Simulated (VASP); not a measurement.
# Rh (P6/mmm) in VASP: single point with PBEsol

Aim: the single point of Rh with PBEsol.

Program: VASP 6.6.1. These are calculated values, not measurements. Logs are shortened: lines on timing, memory, paths and dates and some standing lists are left out, and cuts for length are marked.

### Step 1. The cell of the first run

The structure is hexagonal, space group P6/mmm (No. 191). Conventional cell: a = 2.483 Å, b = 2.483 Å, c = 2.373 Å, α = 90.00°, β = 90.00°, γ = 120.00°. Rh (site symmetry 6/mmm) has 8 Rh at 2.37 to 2.48 Å within 3.1 Å.

This isn't the form of Rh at room conditions, which is fcc.

### Step 2. Single point, PBEsol

INCAR

```
  PREC = Accurate
  ENCUT = 500
  EDIFF = 1E-6
  ISMEAR = -1
  SIGMA = 0.08
  LREAL = False
  LASPH = True
  NELM = 120
  ALGO = Normal
  ISIF = 2
  LWAVE = False
  LCHARG = False
  GGA = PS
  NBANDS = 14
  GGA_COMPAT = False
```

KPOINTS

```
regular mesh
0
Gamma
  18 18 16
```

POSCAR

```
Rh
1.0
    2.4834742694      0.0000000000      0.0000000000
   -1.2417371347      2.1507518070      0.0000000000
    0.0000000000      0.0000000000      2.3732704299
Rh
1
Direct
    0.0000000000      0.0000000000      0.0000000000
```

Potentials or basis: VASP PAW PBE potentials, release 64 (Rh_pv).

Command:

```console
$ cat potpaw_PBE.64/Rh_pv/POTCAR > POTCAR
$ mpirun -np 1 vasp_std > vasp.out
```

OUTCAR:

```text
PREC = Accurate
   ENCUT = 500
   EDIFF = 1E-6
   ISMEAR = -1
   LREAL = False
   LASPH = True
   NELM = 120
   ISIF = 2
   GGA = PS

 ion  position               nearest neighbor table
   1  0.000  0.000  0.000-

  LATTYP: Found a hexagonal cell.
 ALAT       =     2.4834742694
 C/A-ratio  =     0.9556251334

  Lattice vectors:

 A1 = (   2.4834742694,   0.0000000000,   0.0000000000)
 A2 = (  -1.2417371347,   2.1507518070,   0.0000000000)
 A3 = (   0.0000000000,   0.0000000000,   2.3732704299)

Analysis of symmetry for initial positions (statically):
=====================================================================
 Subroutine PRICEL returns:
 Original cell was already a primitive cell.

 Routine SETGRP: Setting up the symmetry group for a
 hexagonal supercell.

 Subroutine GETGRP returns: Found 24 space group operations
 (whereof 24 operations were pure point group operations)
 out of a pool of 24 trial point group operations.

The static configuration has the point symmetry D_6h.

Analysis of symmetry for dynamics (positions and initial velocities):
=====================================================================
 Subroutine PRICEL returns:
 Original cell was already a primitive cell.

 Routine SETGRP: Setting up the symmetry group for a
 hexagonal supercell.

 Subroutine GETGRP returns: Found 24 space group operations
 (whereof 24 operations were pure point group operations)
 out of a pool of 24 trial point group operations.

The dynamic configuration has the point symmetry D_6h.

 Subroutine INISYM returns: Found 24 space group operations
 (whereof 24 operations are pure point group operations),
 and found     1 'primitive' translations

----------------------------------------------------------------------------------------

                                     Primitive cell

  volume of cell :      12.6764

  direct lattice vectors                    reciprocal lattice vectors
     2.483474269  0.000000000  0.000000000     0.402661712  0.232476848  0.000000000
    -1.241737135  2.150751807  0.000000000     0.000000000  0.464953695  0.000000000
     0.000000000  0.000000000  2.373270430     0.000000000  0.000000000  0.421359482

  length of vectors
     2.483474269  2.483474269  2.373270430     0.464953695  0.464953695  0.421359482

  position of ions in fractional coordinates (direct lattice)
     0.000000000  0.000000000  0.000000000

  ion indices of the primitive-cell ions
   primitive index   ion index
                 1           1

----------------------------------------------------------------------------------------

 KPOINTS: regular mesh

Automatic generation of k-mesh.
 Grid dimensions read from file:
 generate k-points for:   18   18   16

 Generating k-lattice:

  Cartesian coordinates                     Fractional coordinates (reciprocal lattice)
     0.022370095  0.012915380  0.000000000     0.055555556  0.000000000  0.000000000
     0.000000000  0.025830761  0.000000000     0.000000000  0.055555556  0.000000000
     0.000000000  0.000000000  0.026334968     0.000000000  0.000000000  0.062500000

  Length of vectors
     0.025830761  0.025830761  0.026334968

  Shift w.r.t. Gamma in fractional coordinates (k-lattice)
     0.000000000  0.000000000  0.000000000

 Subroutine IBZKPT returns following result:
 ===========================================

 Found    333 irreducible k-points:

 Following reciprocal coordinates:
            Coordinates               Weight
  0.000000  0.000000  0.000000      1.000000
  0.055556  0.000000  0.000000      6.000000
  0.111111  0.000000  0.000000      6.000000
  0.166667  0.000000  0.000000      6.000000
  0.222222  0.000000  0.000000      6.000000
  0.277778  0.000000  0.000000      6.000000
[... 16 lines left out ...]
  0.333333  0.111111  0.000000     12.000000
  0.388889  0.111111  0.000000     12.000000
 [... further k-points ...]
   k-points           NKPTS =    333   k-points in BZ     NKDIM =    333   number of bands    NBANDS=     14
   number of dos      NEDOS =    301   number of ions     NIONS =      1
   total plane-waves  NPLWV =   5832
   dimension x,y,z NGX =    18 NGY =   18 NGZ =   18
   dimension x,y,z NGXF=    36 NGYF=   36 NGZF=   36
   ions per type =               1
   NGX,Y,Z   is equivalent  to a cutoff of  12.05, 12.05, 12.61 a.u.
   NGXF,Y,Z  is equivalent  to a cutoff of  24.10, 24.10, 25.22 a.u.
 SYSTEM =  unknown system
   PREC   = accura    normal or accurate (medium, high low for compatibility)
   ISTART =      0    job   : 0-new  1-cont  2-samecut
   ICHARG =      2    charge: 1-file 2-atom 10-const
   ISPIN  =      1    spin polarized calculation?
   LNONCOLLINEAR =      F non collinear calculations
   LSORBIT =      F    spin-orbit coupling
   LASPH  =      T    aspherical Exc in radial PAW
   ENCUT  =  500.0 eV  36.75 Ry    6.06 a.u.   4.53  4.53  4.33*2*pi/ulx,y,z
   NELM   =    120;   NELMIN=  2; NELMDL= -5     # of ELM steps
   EDIFF  = 0.1E-05   stopping-criterion for ELM
   LREAL  =      F    real-space projection
   EDIFFG = 0.1E-04   stopping-criterion for IOM
   NSW    =      0    number of steps for IOM
   IBRION =     -1    ionic relax: 0-MD 1-quasi-New 2-CG
   NFREE  =      0    steps in history (QN), initial steepest desc. (CG)
   ISIF   =      2    stress and relaxation
   ISYM   =      2    0-nonsym 1-usesym 2-fastsym
   POTIM  = 0.5000    time-step for ionic-motion
   TEBEG  =    0.0;   TEEND  =   0.0 temperature during run
   PSTRESS=    0.0 pullay stress
   NELECT =      15.0000    total number of electrons
   NUPDOWN=      -1.0000    fix difference up-down
   EMIN   =  10.00;   EMAX   =-10.00  energy-range for DOS
   EFERMI =   0.00;   METHOD = LEGACY
   ISMEAR =    -1;   SIGMA  =   0.08  broadening in eV -4-tet -1-fermi 0-gaus
   EFERMI_NEDOS =   21; number of points for ismear=-14 and -15
   IALGO  =     38    algorithm
   IMIX   =      4    mixing-type and parameters
     AMIX     =   0.40;   BMIX     =  1.00
     AMIX_MAG =   1.60;   BMIX_MAG =  1.00
  volume/ion in A,a.u.               =      12.68        85.54
  Fermi-wavevector in a.u.,A,eV,Ry     =   1.731568  3.272189 40.794720  2.998327
  Thomas-Fermi vector in A             =   2.805909
   LORBIT       =      0    0 simple, 1 ext, 2 COOP (PROOUT), +10 PAW based schemes
   GGA     = PS    functional components
   LHFCALC =     F    Hartree Fock is set to
   AEXX    =    0.0000 exact exchange contribution
   IVDW    =     0    specifies the selected vdW correction
   LEPSILON=     F    determine dielectric tensor
   LRPA    =     F    only Hartree local field effects (RPA)
 non-spin polarized calculation
  energy-cutoff  :      500.00
  volume of cell :       12.68
 maximum number of plane-waves:       333
   NGX =  9   NGY =  9   NGZ =  9

 number of electron      14.9999996 magnetization

 Free energy of the ion-electron system (eV)
  ---------------------------------------------------
  ext. energy  EPLUGINS =         0.00000000
  ---------------------------------------------------
  free energy    TOTEN  =        -7.31822959 eV

  energy without entropy =       -7.29088316  energy(sigma->0) =       -7.30455638

 E-fermi :  13.2599     XC(G=0): -14.6548

 val. band max:       13.2565461320   @ k =   0.4444   0.1111   0.1250
 cond. band min:      13.2607059974   @ k =   0.0556   0.0556   0.1875
 fundamental gap:      0.0041598653
 Fermi energy:        13.2599226674

 k-point     1 :       0.0000    0.0000    0.0000
  band No.  band energies     occupation
      1     -32.9985      2.00000
      2     -32.9985      2.00000
      3     -32.9308      2.00000
      4       4.7841      2.00000
      5       6.4881      2.00000
      6       9.8429      2.00000
      7       9.8429      2.00000
      8      14.5090      0.00000
      9      14.5090      0.00000
     10      29.5989      0.00000
     11      31.1299      0.00000
     12      33.7401      0.00000
     13      38.1229      0.00000
     14      38.1229      0.00000

 k-point     2 :       0.0556    0.0000    0.0000
  band No.  band energies     occupation
      1     -33.0383      2.00000
      2     -33.0076      2.00000
      3     -32.9265      2.00000
      4       4.9241      2.00000
      5       6.5419      2.00000
      6       9.7396      2.00000
      7       9.9582      2.00000
      8      14.3913      0.00000
      9      14.4887      0.00000
     10      29.8398      0.00000
     11      31.3857      0.00000
     12      33.7393      0.00000
     13      37.1161      0.00000
     14      37.7029      0.00000

 k-point     3 :       0.1111    0.0000    0.0000
  band No.  band energies     occupation
      1     -33.1520      2.00000
      2     -33.0336      2.00000
      3     -32.9141      2.00000
      4       5.3177      2.00000
      5       6.7013      2.00000
      6       9.4769      2.00000
      7      10.2984      2.00000
      8      14.0663      0.00008
      9      14.4306      0.00000
     10      30.4429      0.00000
     11      32.1172      0.00000
     12      33.7334      0.00000
     13      35.3578      0.00000
     14      36.6918      0.00000
[... 324 lines left out ...]
 k-point    23 :       0.3333    0.1111    0.0000
  band No.  band energies     occupation
      1     -34.0821      2.00000
      2     -33.3459      2.00000
      3     -32.7989      2.00000
      4       6.7878      2.00000
      5       7.7922      2.00000
      6      11.1565      2.00000
      7      11.8597      2.00000
      8      13.7073      0.00742
      9      15.4242      0.00000
     10      24.4950      0.00000
     11      28.5141      0.00000
     12      33.7464      0.00000
     13      34.5183      0.00000
     14      38.9243      0.00000

 k-point    24 :       0.3889    0.1111    0.0000
  band No.  band energies     occupation
      1     -34.1719      2.00000
      2     -33.3782      2.00000
      3     -32.7871      2.00000
      4       6.5979      2.00000
      5       7.9646      2.00000
      6      11.6759      2.00000
      7      11.9643      2.00000
      8      13.6343      0.01838
      9      16.3159      0.00000
     10      23.1702      0.00000
     11      27.8494      0.00000
     12      33.7456      0.00000
     13      34.0429      0.00000
     14      39.3670      0.00000

 [... further k-points ...]

------------------------ aborting loop because EDIFF is reached ----------------------------------------

  FORCE on cell =-STRESS in cart. coord.  units (eV):
  Direction    XX          YY          ZZ          XY          YZ          ZX
  --------------------------------------------------------------------------------------
  -------------------------------------------------------------------------------------
  Total        4.1355766      4.1355766      4.1468848     -0.0000000      0.0000000      0.0000000
  in kB      522.6963406    522.6963406    524.1255878     -0.0000000      0.0000000      0.0000000
  external PRESSURE =     523.1727563 kB  Pullay stress =       0.0000000 kB

 VOLUME and BASIS-vectors are now :
 -----------------------------------------------------------------------------
  energy-cutoff  :      500.00
  volume of cell :       12.68
      direct lattice vectors                 reciprocal lattice vectors
     2.483474269  0.000000000  0.000000000     0.402661712  0.232476848  0.000000000
    -1.241737135  2.150751807  0.000000000     0.000000000  0.464953695  0.000000000
     0.000000000  0.000000000  2.373270430     0.000000000  0.000000000  0.421359482

 POSITION                                       TOTAL-FORCE (eV/Angst)
 -----------------------------------------------------------------------------------
      0.00000      0.00000      0.00000        -0.000000      0.000000      0.000000
 -----------------------------------------------------------------------------------
    total drift:                                0.000000      0.000000      0.000000

  FREE ENERGIE OF THE ION-ELECTRON SYSTEM (eV)
  ---------------------------------------------------
  free  energy   TOTEN  =        -7.3182295917 eV

  energy  without entropy=       -7.2908831606  energy(sigma->0) =       -7.30455638
```

It took 41 s on 1 thread of Intel Xeon 8481C, shared host; peak memory 0.16 GiB.

What came out:

* Free energy: -7.3182 eV
* Pressure: 52.3 GPa
* Band gap on the k mesh: zero (an odd number of electrons rules out a gap without spin polarisation)

Levels at points of the mesh, in eV from the Fermi level:
| k point | band 3 | band 4 | band 5 | band 6 | band 7 | band 8 | band 9 | band 10 | band 11 | band 12 |
| --- | --- | --- | --- | --- | --- | --- | --- | --- | --- | --- |
| (0.00, 0.00, 0.00) | -46.19 | -8.48 | -6.77 | -3.42 | -3.42 | 1.25 | 1.25 | 16.34 | 17.87 | 20.48 |
| (0.50, 0.00, 0.00) | -46.05 | -7.21 | -5.28 | -1.75 | 0.61 | 0.62 | 1.67 | 9.57 | 16.02 | 20.09 |
| (0.00, 0.00, 0.50) | -46.14 | -5.83 | -2.78 | -2.78 | -1.46 | -1.46 | -0.78 | 8.16 | 19.82 | 20.49 |
| (0.50, 0.00, 0.50) | -46.43 | -7.39 | -5.96 | -2.63 | 1.92 | 2.96 | 7.11 | 7.58 | 17.21 | 19.19 |

Caveat: the cell stands under pressure; the PAW data sets were made with another functional, which shifts forces and pressure a little.
